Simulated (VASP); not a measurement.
A run of VASP 6.6.1 is set up as follows.

Contents of INCAR:

```
SYSTEM = Ca2MgN2
ALGO = Normal
EDIFF = 1E-6
ENCUT = 600
GGA = PE
GGA_COMPAT = .FALSE.
ISIF = 2
ISMEAR = 0
LASPH = .TRUE.
LCHARG = .FALSE.
LREAL = .FALSE.
LWAVE = .FALSE.
NBANDS = 24
NELM = 120
PREC = Accurate
SIGMA = 0.1
```

File KPOINTS:

```
k-points
0
G
  6 6 2
  0 0 0
```

The input POSCAR:

```
Ca2MgN2
1.0
    3.1055337007     -1.7987363718      0.0000000000
    3.1055337007      1.7987363718      0.0000000000
   -0.0119057446      0.0000000000      8.2309665291
Ca Mg N
2 1 2
Direct
    0.6662775000      0.6662775000      0.2755630000
    0.3337225000      0.3337225000      0.7244370000
    0.0000000000      0.0000000000      0.0000000000
    0.6677860000      0.6677860000      0.8416470000
    0.3322140000      0.3322140000      0.1583530000
```

Potentials or basis: VASP PAW PBE potentials, release 64 (Ca_sv, Mg, N).

The run is started by

```console
$ cat potpaw_PBE.64/Ca_sv/POTCAR potpaw_PBE.64/Mg/POTCAR potpaw_PBE.64/N/POTCAR > POTCAR
$ mpirun -np 1 vasp_std > vasp.out
```

**Question.** Predict the pressure.

**Answer.** -0.2 GPa.

**Question.** What does it give for the band gap on the k mesh?

**Answer.** Zero (bands 16 and 17 overlap by 0.48 eV).

**Question.** What does it give for the largest force?

**Answer.** 0.042 eV/Å.

Stress tensor (GPa, compression positive):
```
-0.31  0.00 -0.02
 0.00 -0.33  0.00
-0.02  0.00  0.02
```

Caveat: the k points lie up to 0.38 Å⁻¹ apart; semilocal functionals underestimate gaps, and a narrow one can read as zero.

The PBE single point behind this (5 atoms in its input) took 80 s on one MPI rank of Intel Xeon Platinum 8259CL (Skylake/Cascade Lake). The host was shared with other jobs.
